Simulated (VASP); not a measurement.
CsCaH3: single point with LDA

The system is CsCaH3.

```
CELL_PARAMETERS angstrom
4.62119 0.04621 0.04621
0.04621 4.62119 0.04621
0.04621 0.04621 4.62119
ATOMIC_POSITIONS crystal
Cs 0.00000 0.00000 0.00000
Ca 0.50000 0.50000 0.50000
H 0.50000 0.00000 0.50000
H 0.00000 0.50000 0.50000
H 0.50000 0.50000 0.00000
```

```json
{"Program": "VASP 6.6.1", "Task": "single point", "Functional": "LDA", "Potentials or basis": "VASP PAW LDA potentials, release 64 (Cs_sv, Ca_sv, H)", "Cutoff": "500 eV", "k mesh": "4 × 4 × 4", "Occupations": "fermi-dirac, width 0.02 eV", "Spin": "no spin polarisation", "Dipole correction": "no", "Further INCAR settings": "ALGO = Normal; EDIFF = 1e-06; NBANDS = 19"}
```

| Item | Value |
| --- | --- |
| Pressure | -2.3 GPa |
| Band gap on the k mesh | 2.75 eV |

Stress tensor (GPa, compression positive):
```
-2.33 -0.37 -0.37
-0.37 -2.33 -0.37
-0.37 -0.37 -2.33
```

Levels at points of the mesh, in eV from the valence-band top:
```tsv
k point	band 8	band 9	band 10	band 11	band 12	band 13	band 14	band 15
(0.00, 0.00, 0.00)	-6.90	-2.86	-0.73	-0.73	5.24	5.24	5.41	6.26
(0.50, 0.00, 0.00)	-6.87	-1.28	-0.93	-0.44	4.63	5.09	5.12	5.31
(0.50, 0.50, 0.00)	-6.83	-1.55	-0.08	0.00	2.75	4.16	4.17	4.99
(0.50, 0.50, 0.50)	-7.22	-0.74	-0.61	-0.61	4.33	4.45	4.45	4.77
```

It took 38 s on 1 thread of Intel Xeon 8481C, with other jobs on the host, peak memory 0.18 GiB.

Caveat: spin-orbit coupling is left out, which moves the levels of the heavy elements. A k mesh can miss the band edges.
